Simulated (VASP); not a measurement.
Runs of VASP 6.6.1 on BAs. The structure is that of space group F-43m (No. 216), or close to it. The cells are those of the table. 

```tsv
level	cell	cutoff (eV)	gap on the mesh (eV)	pressure (GPa)
r2SCAN+D3(BJ)	a = 3.378 Å, angles 60.0°, 2 atoms	550	1.38	-0.9
r2SCAN+D3(BJ)	a = 3.417 Å, angles 60.0°, 2 atoms	550	1.42	(a)
r2SCAN+D3(BJ)	a = 3.395 Å, angles 60.0°, 2 atoms	550	1.40	-3.0
r2SCAN+D3(BJ)	a = 3.372 Å, angles 60.0°, 2 atoms	550	1.38	-0.3
PBE+D3(BJ)	a = 3.417 Å, angles 60.0°, 2 atoms	500	1.22	(b)
r2SCAN+D3(BJ)	a = 3.350 Å, angles 60.0°, 2 atoms	550	1.36	2.8
```

Alike in all rows: task single point; potentials or basis VASP PAW PBE potentials, release 64 (B, As); no spin polarisation; k mesh 8 × 8 × 8; smearing gaussian 0.05 eV.

**Question.** Estimate the missing entries.

**Answer.** (a) -5.5; (b) -4.9.

Caveats: three body term missing; the PAW data sets were made with another functional, which shifts forces and pressure a little (at least some runs); the cell stands under tension (at least some runs).

A k mesh can miss the band edges, and the runs leave out spin-orbit coupling on As.

Wall-clock times with 2 atoms in the input: PBE+D3(BJ) single point, 7.2 s; r2SCAN+D3(BJ) single point (5 runs), 40 to 96 s each. They ran on one MPI rank of Intel Xeon (Emerald Rapids) or Intel Xeon 8481C. Launch command: `mpirun -np 1 vasp_std > vasp.out`. This isn't a like-for-like benchmark. The hosts were shared with other jobs.
